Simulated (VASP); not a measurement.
## MgO: single point with LDA

MgO, a slab with vacuum:

```
Mg O
1.0
     3.37500    0.00000    0.00000
    -1.68750    2.92284    0.00000
     0.00000    0.00000   28.00000
Mg O
1 1
Direct
  0.33333 0.66667 0.50511
  0.66667 0.33333 0.49489
```

* Program: VASP 6.6.1
* Task: single point
* Functional: LDA
* Potentials or basis: VASP PAW LDA potentials, release 64 (Mg, O)
* Cutoff: 520 eV
* k mesh: 9 × 9 × 1
* Occupations: gaussian, width 0.02 eV
* Spin: no spin polarisation
* Dipole correction: yes
* Further INCAR settings: ALGO = Normal; EDIFF = 1e-06; NBANDS = 11; NELMDL = -8

* Largest force: 1.609 eV/Å
* Band gap on the k mesh: 2.61 eV, indirect (least direct gap 2.90 eV)

Forces on the atoms (eV/Å):
```
Mg   0.000  0.000 -1.609
O    0.000  0.000  1.609
```

Levels at points of the mesh, in eV from the valence-band top:
```csv
k point,band 1,band 2,band 3,band 4,band 5,band 6,band 7,band 8,band 9
"(0.00, 0.00, 0.00)",-14.91,-1.01,-0.29,-0.29,2.61,4.70,5.13,5.85,6.59
```

Wall time 36 s on 1 thread of Intel(R) Xeon(R) 6975P-C (Granite Rapids), with other jobs on the host, peak memory 0.32 GiB.
